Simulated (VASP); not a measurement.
# LiGe4N3 (P-43m) in VASP: a series of runs

LiGe4N3 is run at these levels: PBE; tasks: single point.

All numbers are computed with VASP 6.6.1; they aren't measurements. Logs are shortened: lines on timing, memory, paths and dates and some standing lists are left out, and cuts for length are marked.

### 1 The cell of the first run

The structure is cubic, space group P-43m (No. 215). The conventional cell has a = 4.656 Å, b = 4.656 Å, c = 4.656 Å, α = 90.00°, β = 90.00°, γ = 90.00°. Within 3.1 Å of Li (site symmetry -43m) lie 6 N at 2.33 Å and 4 Ge at 2.37 Å. Ge (site symmetry 3m) has 3 N at 2.16 Å and 1 Li at 2.37 Å and 3 Ge at 2.72 Å within 2.9 Å. Within 2.9 Å of N (site symmetry -42m) lie 4 Ge at 2.16 Å and 2 Li at 2.33 Å.

The cell was generated, and may not be a known phase.

### 2 Single point, PBE

INCAR

```
ALGO = Normal
EDIFF = 1E-6
ENCUT = 750
GGA = PE
GGA_COMPAT = F
ISIF = 2
ISMEAR = 0
LASPH = T
LCHARG = F
LREAL = F
LWAVE = F
NBANDS = 47
NELM = 120
PREC = Accurate
SIGMA = 0.15
```

KPOINTS

```
k-points
0
Gamma
  3 3 3
```

POSCAR

```
LiGe4N3
1.0
    4.6557606671      0.0000000000      0.0000000000
    0.0000000000      4.6557606671      0.0000000000
    0.0000000000      0.0000000000      4.6557606671
Li Ge N
1 4 3
Direct
    0.0000000000      0.0000000000      0.0000000000
    0.2933464487      0.2933464487      0.2933464487
    0.2933464487      0.7066535513      0.7066535513
    0.7066535513      0.7066535513      0.2933464487
    0.7066535513      0.2933464487      0.7066535513
    0.5000000000      0.0000000000      0.0000000000
    0.0000000000      0.5000000000      0.0000000000
    0.0000000000      0.0000000000      0.5000000000
```

Potentials or basis: VASP PAW PBE potentials, release 64 (Li_sv, Ge_d, N).

Launch:

```bash
> cat potpaw_PBE.64/Li_sv/POTCAR potpaw_PBE.64/Ge_d/POTCAR potpaw_PBE.64/N/POTCAR > POTCAR
> mpirun -np 1 vasp_std > vasp.out
```

OUTCAR:

```text
EDIFF = 1E-6
   ENCUT = 750
   GGA = PE
   ISIF = 2
   ISMEAR = 0
   LASPH = T
   LREAL = F
   NELM = 120
   PREC = Accurate

 ion  position               nearest neighbor table
   1  0.000  0.000  0.000-   2 2.37   3 2.37   4 2.37   5 2.37
   2  0.293  0.293  0.293-   6 2.16   7 2.16   8 2.16   1 2.37   3 2.72   4 2.72   5 2.72
   3  0.293  0.707  0.707-   6 2.16   7 2.16   8 2.16   1 2.37   2 2.72   4 2.72   5 2.72
   4  0.707  0.707  0.293-   6 2.16   7 2.16   8 2.16   1 2.37   2 2.72   3 2.72   5 2.72
   5  0.707  0.293  0.707-   6 2.16   7 2.16   8 2.16   1 2.37   2 2.72   3 2.72   4 2.72
   6  0.500  0.000  0.000-   2 2.16   3 2.16   4 2.16   5 2.16
   7  0.000  0.500  0.000-   2 2.16   3 2.16   4 2.16   5 2.16
   8  0.000  0.000  0.500-   2 2.16   3 2.16   4 2.16   5 2.16

  LATTYP: Found a simple cubic cell.
 ALAT       =     4.6557606671

  Lattice vectors:

 A1 = (   4.6557606671,   0.0000000000,   0.0000000000)
 A2 = (   0.0000000000,   4.6557606671,   0.0000000000)
 A3 = (   0.0000000000,   0.0000000000,   4.6557606671)

Analysis of symmetry for initial positions (statically):
=====================================================================
 Subroutine PRICEL returns:
 Original cell was already a primitive cell.

 Routine SETGRP: Setting up the symmetry group for a
 simple cubic supercell.

 Subroutine GETGRP returns: Found 24 space group operations
 (whereof 24 operations were pure point group operations)
 out of a pool of 48 trial point group operations.

The static configuration has the point symmetry T_d .

Analysis of symmetry for dynamics (positions and initial velocities):
=====================================================================
 Subroutine PRICEL returns:
 Original cell was already a primitive cell.

 Routine SETGRP: Setting up the symmetry group for a
 simple cubic supercell.

 Subroutine GETGRP returns: Found 24 space group operations
 (whereof 24 operations were pure point group operations)
 out of a pool of 48 trial point group operations.

The dynamic configuration has the point symmetry T_d .

 Subroutine INISYM returns: Found 24 space group operations
 (whereof 24 operations are pure point group operations),
 and found     1 'primitive' translations

----------------------------------------------------------------------------------------

                                     Primitive cell

  volume of cell :     100.9188

  direct lattice vectors                    reciprocal lattice vectors
     4.655760667  0.000000000  0.000000000     0.214787673  0.000000000  0.000000000
     0.000000000  4.655760667  0.000000000     0.000000000  0.214787673  0.000000000
     0.000000000  0.000000000  4.655760667     0.000000000  0.000000000  0.214787673

  length of vectors
     4.655760667  4.655760667  4.655760667     0.214787673  0.214787673  0.214787673

  position of ions in fractional coordinates (direct lattice)
     0.000000000  0.000000000  0.000000000
     0.293346449  0.293346449  0.293346449
     0.293346449  0.706653551  0.706653551
     0.706653551  0.706653551  0.293346449
     0.706653551  0.293346449  0.706653551
     0.500000000  0.000000000  0.000000000
     0.000000000  0.500000000  0.000000000
     0.000000000  0.000000000  0.500000000

  ion indices of the primitive-cell ions
   primitive index   ion index
                 1           1
                 2           2
                 3           3
                 4           4
                 5           5
                 6           6
                 7           7
                 8           8

----------------------------------------------------------------------------------------

 KPOINTS: k-points

Automatic generation of k-mesh.
 Grid dimensions read from file:
 generate k-points for:    3    3    3

 Generating k-lattice:

  Cartesian coordinates                     Fractional coordinates (reciprocal lattice)
     0.071595891  0.000000000  0.000000000     0.333333333  0.000000000  0.000000000
     0.000000000  0.071595891  0.000000000     0.000000000  0.333333333  0.000000000
     0.000000000  0.000000000  0.071595891     0.000000000  0.000000000  0.333333333

  Length of vectors
     0.071595891  0.071595891  0.071595891

  Shift w.r.t. Gamma in fractional coordinates (k-lattice)
     0.000000000  0.000000000  0.000000000

 Subroutine IBZKPT returns following result:
 ===========================================

 Found      4 irreducible k-points:

 Following reciprocal coordinates:
            Coordinates               Weight
  0.000000  0.000000  0.000000      1.000000
  0.333333  0.000000  0.000000      6.000000
  0.333333  0.333333  0.000000     12.000000
  0.333333  0.333333  0.333333      8.000000
   k-points           NKPTS =      4   k-points in BZ     NKDIM =      4   number of bands    NBANDS=     47
   number of dos      NEDOS =    301   number of ions     NIONS =      8
   total plane-waves  NPLWV =  74088
   dimension x,y,z NGX =    42 NGY =   42 NGZ =   42
   dimension x,y,z NGXF=    84 NGYF=   84 NGZF=   84
   ions per type =               1   4   3
   NGX,Y,Z   is equivalent  to a cutoff of  15.00, 15.00, 15.00 a.u.
   NGXF,Y,Z  is equivalent  to a cutoff of  29.99, 29.99, 29.99 a.u.
 SYSTEM =  unknown system
   PREC   = accura    normal or accurate (medium, high low for compatibility)
   ISTART =      0    job   : 0-new  1-cont  2-samecut
   ICHARG =      2    charge: 1-file 2-atom 10-const
   ISPIN  =      1    spin polarized calculation?
   LNONCOLLINEAR =      F non collinear calculations
   LSORBIT =      F    spin-orbit coupling
   LASPH  =      T    aspherical Exc in radial PAW
   ENCUT  =  750.0 eV  55.12 Ry    7.42 a.u.  10.40 10.40 10.40*2*pi/ulx,y,z
   NELM   =    120;   NELMIN=  2; NELMDL= -5     # of ELM steps
   EDIFF  = 0.1E-05   stopping-criterion for ELM
   LREAL  =      F    real-space projection
   EDIFFG = 0.1E-04   stopping-criterion for IOM
   NSW    =      0    number of steps for IOM
   IBRION =     -1    ionic relax: 0-MD 1-quasi-New 2-CG
   NFREE  =      0    steps in history (QN), initial steepest desc. (CG)
   ISIF   =      2    stress and relaxation
   ISYM   =      2    0-nonsym 1-usesym 2-fastsym
   POTIM  = 0.5000    time-step for ionic-motion
   TEBEG  =    0.0;   TEEND  =   0.0 temperature during run
   PSTRESS=    0.0 pullay stress
   NELECT =      74.0000    total number of electrons
   NUPDOWN=      -1.0000    fix difference up-down
   EMIN   =  10.00;   EMAX   =-10.00  energy-range for DOS
   EFERMI =   0.00;   METHOD = LEGACY
   ISMEAR =     0;   SIGMA  =   0.15  broadening in eV -4-tet -1-fermi 0-gaus
   EFERMI_NEDOS =   21; number of points for ismear=-14 and -15
   IALGO  =     38    algorithm
   IMIX   =      4    mixing-type and parameters
     AMIX     =   0.40;   BMIX     =  1.00
     AMIX_MAG =   1.60;   BMIX_MAG =  1.00
  volume/ion in A,a.u.               =      12.61        85.13
  Fermi-wavevector in a.u.,A,eV,Ry     =   1.476255  2.789718 29.651575  2.179329
  Thomas-Fermi vector in A             =   2.590804
   LORBIT       =      0    0 simple, 1 ext, 2 COOP (PROOUT), +10 PAW based schemes
   GGA     = PE    functional components
   LHFCALC =     F    Hartree Fock is set to
   AEXX    =    0.0000 exact exchange contribution
   IVDW    =     0    specifies the selected vdW correction
   LEPSILON=     F    determine dielectric tensor
   LRPA    =     F    only Hartree local field effects (RPA)
 non-spin polarized calculation
 Gauss-broadening in eV      SIGMA  =   0.15
  energy-cutoff  :      750.00
  volume of cell :      100.92
 maximum number of plane-waves:      4729
 NGX is ok and might be reduce to    42
   NGX = 21   NGY = 21   NGZ = 21

 number of electron      74.0000020 magnetization

 Free energy of the ion-electron system (eV)
  ---------------------------------------------------
  ext. energy  EPLUGINS =         0.00000000
  ---------------------------------------------------
  free energy    TOTEN  =       -42.41776658 eV

  energy without entropy =      -42.40913668  energy(sigma->0) =      -42.41345163

 E-fermi :   7.0113     XC(G=0): -11.4034

 val. band max:        6.6191498317   @ k =   0.3333   0.3333   0.3333
 cond. band min:       7.0568473462   @ k =   0.0000   0.0000   0.0000
 fundamental gap:      0.4376975145
 Fermi energy:         7.0113311243

 k-point     1 :       0.0000    0.0000    0.0000
  band No.  band energies     occupation
      1     -40.0481      2.00000
      2     -18.0647      2.00000
      3     -18.0647      2.00000
      4     -18.0592      2.00000
      5     -18.0167      2.00000
      6     -18.0167      2.00000
[... 39 lines left out ...]
     46      12.9642      0.00000
     47      12.9642      0.00000

 k-point     2 :       0.3333    0.0000    0.0000
  band No.  band energies     occupation
      1     -40.0480      2.00000
      2     -18.0558      2.00000
      3     -18.0526      2.00000
      4     -18.0350      2.00000
      5     -18.0222      2.00000
      6     -18.0115      2.00000
[... 39 lines left out ...]
     46      13.8370      0.00000
     47      13.9907      0.00000

 k-point     3 :       0.3333    0.3333    0.0000
  band No.  band energies     occupation
      1     -40.0480      2.00000
      2     -18.0507      2.00000
      3     -18.0345      2.00000
      4     -18.0291      2.00000
      5     -18.0212      2.00000
      6     -18.0140      2.00000
[... 39 lines left out ...]
     46      13.5047      0.00000
     47      13.5239      0.00000

 k-point     4 :       0.3333    0.3333    0.3333
  band No.  band energies     occupation
      1     -40.0480      2.00000
      2     -18.0470      2.00000
      3     -18.0287      2.00000
      4     -18.0287      2.00000
      5     -18.0246      2.00000
      6     -18.0139      2.00000
[... 39 lines left out ...]
     46      13.0963      0.00000
     47      13.4157      0.00000

------------------------ aborting loop because EDIFF is reached ----------------------------------------

  FORCE on cell =-STRESS in cart. coord.  units (eV):
  Direction    XX          YY          ZZ          XY          YZ          ZX
  --------------------------------------------------------------------------------------
  -------------------------------------------------------------------------------------
  Total       -0.1644752     -0.1644752     -0.1644752      0.0000000      0.0000000      0.0000000
  in kB       -2.6111933     -2.6111933     -2.6111933      0.0000000      0.0000000      0.0000000
  external PRESSURE =      -2.6111933 kB  Pullay stress =       0.0000000 kB

 VOLUME and BASIS-vectors are now :
 -----------------------------------------------------------------------------
  energy-cutoff  :      750.00
  volume of cell :      100.92
      direct lattice vectors                 reciprocal lattice vectors
     4.655760667  0.000000000  0.000000000     0.214787673  0.000000000  0.000000000
     0.000000000  4.655760667  0.000000000     0.000000000  0.214787673  0.000000000
     0.000000000  0.000000000  4.655760667     0.000000000  0.000000000  0.214787673

 POSITION                                       TOTAL-FORCE (eV/Angst)
 -----------------------------------------------------------------------------------
      0.00000      0.00000      0.00000        -0.000000     -0.000000      0.000000
      1.36575      1.36575      1.36575         0.024176      0.024176      0.024176
      1.36575      3.29001      3.29001         0.024176     -0.024176     -0.024176
      3.29001      3.29001      1.36575        -0.024176     -0.024176      0.024176
      3.29001      1.36575      3.29001        -0.024176      0.024176     -0.024176
      2.32788      0.00000      0.00000        -0.000000      0.000000     -0.000000
      0.00000      2.32788      0.00000        -0.000000     -0.000000     -0.000000
      0.00000      0.00000      2.32788        -0.000000      0.000000      0.000000
 -----------------------------------------------------------------------------------
    total drift:                                0.000000      0.000000     -0.000000

  FREE ENERGIE OF THE ION-ELECTRON SYSTEM (eV)
  ---------------------------------------------------
  free  energy   TOTEN  =       -42.4177665847 eV

  energy  without entropy=      -42.4091366824  energy(sigma->0) =      -42.41345163
```

It took 66 s on 1 thread of Intel Xeon (Emerald Rapids), shared host; peak memory 0.26 GiB.

What came out:

```yaml
Free_energy: -42.4178 eV
Pressure: -0.3 GPa
Largest_force: 0.042 eV/Å
Band_gap_on_the_k_mesh: zero (filled and empty bands touch)
```

Forces on the atoms (eV/Å):
```
Li   0.000  0.000  0.000
Ge   0.024  0.024  0.024
Ge   0.024 -0.024 -0.024
Ge  -0.024 -0.024  0.024
Ge  -0.024  0.024 -0.024
N    0.000  0.000  0.000
N    0.000  0.000  0.000
N    0.000  0.000  0.000
```

Caveat: the k points lie up to 0.45 Å⁻¹ apart.

### 3 Single point, PBE

INCAR

```
  PREC = Accurate
  ENCUT = 750
  EDIFF = 1E-6
  ISMEAR = 0
  SIGMA = 0.15
  LREAL = False
  LASPH = True
  NELM = 120
  ALGO = Normal
  ISIF = 2
  LWAVE = False
  LCHARG = True
  GGA = PE
  LELF = True
  LVHAR = True
  NBANDS = 47
  GGA_COMPAT = False
```

KPOINTS

```
Automatic mesh
0
Gamma
  3 3 3
```

POSCAR

```
LiGe4N3
1.0
    4.6541086471      0.0000000000      0.0000000000
    0.0000000000      4.6541086471      0.0000000000
    0.0000000000      0.0000000000      4.6541086471
Li Ge N
1 4 3
Direct
    0.5000000000      0.5000000000      0.5000000000
    0.7932805479      0.7932805479      0.2067194521
    0.2067194521      0.2067194521      0.2067194521
    0.7932805479      0.2067194521      0.7932805479
    0.2067194521      0.7932805479      0.7932805479
    0.5000000000      0.0000000000      0.5000000000
    0.0000000000      0.5000000000      0.5000000000
    0.5000000000      0.5000000000      0.0000000000
```

Potentials or basis: VASP PAW PBE potentials, release 64 (Li_sv, Ge_d, N).

Launch:

```bash
> cat potpaw_PBE.64/Li_sv/POTCAR potpaw_PBE.64/Ge_d/POTCAR potpaw_PBE.64/N/POTCAR > POTCAR
> mpirun -np 1 vasp_std > vasp.out
```

It took 54 s on 1 thread of Intel Xeon (Emerald Rapids), shared host; peak memory 0.26 GiB.

Results (log left out):

```
Free energy            : -42.4178 eV
Pressure               : -0.1 GPa
Largest force          : 0.063 eV/Å
Band gap on the k mesh : zero (filled and empty bands touch)
```

Forces in eV/Å, atoms in the order of the input:
```
Li   0.000  0.000  0.000
Ge   0.036  0.036 -0.036
Ge  -0.036 -0.036 -0.036
Ge   0.036 -0.036  0.036
Ge  -0.036  0.036  0.036
N    0.000  0.000  0.000
N    0.000  0.000  0.000
N    0.000  0.000  0.000
```

Levels at points of the mesh, in eV from the Fermi level:
```csv
k point,band 34,band 35,band 36,band 37,band 38,band 39,band 40,band 41
"(0.00, 0.00, 0.00)",-3.53,-1.10,-1.10,0.05,0.05,0.05,0.71,2.09
```

Caveat: the k points lie up to 0.45 Å⁻¹ apart.

The gap in the log of VASP goes by the Fermi energy; the results here count the filled bands.